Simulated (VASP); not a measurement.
Input of a VASP 6.6.1 run:

File INCAR:

```
PREC = Accurate
ENCUT = 500
EDIFF = 1E-6
ISMEAR = -1
SIGMA = 0.1
LREAL = False
LASPH = True
NELM = 120
ALGO = Normal
ISIF = 2
LWAVE = False
LCHARG = False
GGA = PE
IVDW = 13
NBANDS = 26
GGA_COMPAT = False
```

KPOINTS

```
regular mesh
0
Gamma
  5 5 3
```

File POSCAR:

```
ZrS
1.0
    1.9346200000      3.3508540000      0.0000000000
   -1.9346200000      3.3508540000      0.0000000000
    0.0000000000      0.0000000000      6.3440120000
Zr S
2 2
Direct
    0.3333300000      0.3333400000      0.0000000000
    0.6666600000      0.6666700000      0.5000000000
    0.3333300000      0.3333400000      0.3750000000
    0.6666600000      0.6666700000      0.8750000000
```

Potentials or basis: VASP PAW PBE potentials, release 64 (Zr_sv, S).

Run with:

```bash
$ cat potpaw_PBE.64/Zr_sv/POTCAR potpaw_PBE.64/S/POTCAR > POTCAR
$ mpirun -np 1 vasp_std > vasp.out
```

(1) Predict the pressure.

(2) Predict the largest force.

(3) Predict the dispersion energy per atom.

(4) Estimate the band gap on the k mesh.

Answers

(1) 15.1 GPa.

(2) 0.676 eV/Å.

(3) -0.294 eV.

(4) zero (bands 18 and 19 overlap by 0.57 eV).

Caveat: the k points lie up to 0.38 Å⁻¹ apart, too coarse for converged energies and pressures of a metal.

Time and hardware: the PBE+D4 single point behind this (4 atoms in its input) took 27 s (wall time) on one MPI rank of Intel Xeon 8481C. The host was shared, so the time is rough.
